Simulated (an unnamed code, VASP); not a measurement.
Mg in VASP and in the unnamed code

Contents of INCAR:

```
PREC = Accurate
ENCUT = 600
EDIFF = 1E-6
ISMEAR = 0
SIGMA = 0.1
LREAL = False
LASPH = True
NELM = 60
ALGO = Normal
ISIF = 3
LWAVE = False
LCHARG = False
GGA = PE
IBRION = 2
NSW = 80
EDIFFG = -0.01
```

Contents of KPOINTS:

```
regular mesh
0
Gamma
  16 16 16
```

File POSCAR:

```
Mg
1.0
    0.0000000000      2.2561674761      2.2561674761
    2.2561674761      0.0000000000      2.2561674761
    2.2561674761      2.2561674761      0.0000000000
Mg
1
Direct
    0.0000000000      0.0000000000      0.0000000000
```

Input for the unnamed code:

```yaml
crystal:
  lattice:
    - [0.0, 2.2561674633, 2.2561674633]
    - [2.2561674633, 0.0, 2.2561674633]
    - [2.2561674633, 2.2561674633, 0.0]
  atoms:
    - { symbol: Mg, position: [0.0, 0.0, 0.0] }
basis:
  ecutwfc: 420
kpoints:
  mp_grid: { grid: [16, 16, 16] }
hamiltonian:
  xc: pbe
scf:
  occupations: { method: gaussian, width: 0.1 }
output:
  forces: true
  stress: true
  eigenvalues: true
relax:
  adjacent_minimum: "off"
  f_tol: 0.01
  max_steps: 60
  cell: { stress_tol: 0.1 }
```

Alike in both runs: task relaxation of cell and atoms; functional PBE; k mesh 16 × 16 × 16; occupations gaussian, width 0.1 eV; no spin polarisation.

|  | VASP | unnamed code |
| --- | --- | --- |
| version | VASP 6.6.1 | unnamed code |
| potentials or method | VASP PAW PBE potentials, release 64 (Mg) | scalar-relativistic, plane waves, PAW |
| plane-wave cutoff (eV) | 600 | 420 |
| valence electrons in the cell | 2 | 10 |

```csv
,VASP,unnamed code,unnamed code less VASP
"gap on the k mesh at the Fermi level, each at its own relaxed structure (eV)",none,none,-
relaxed volume (Å³/atom),23.03,23.08,+0.058
relaxed length of the cell vector where the two differ most in proportion (Å),3.193,3.196,+0.0027
```

A gap of «none» marks a metal or a gap that the smearing closes. VASP's potentials hold 2 valence electrons a cell and the unnamed code's 10, so a difference there can come from the potentials and not from the codes.

Time and hardware:

|  | VASP | unnamed code |
| --- | --- | --- |
| wall time | not given | 15 s |
| run on | 1 core | 1 thread |
| processor | AMD EPYC 9R45 (Zen 5) | Intel Xeon at 2.5 GHz (Skylake/Cascade Lake) |
| launch command | `mpirun -np 1 vasp_std > vasp.out` | `dft run input.yaml --threads 1 --pin off --max-ram 2560MiB --backend cpu --events-out ev --progress --plain --runs-dir out` |

Each time is that of a single run on a host shared with other jobs, which can slow it. The unnamed code's time covers its whole relaxation, of 3 steps. The unnamed code was a development build.
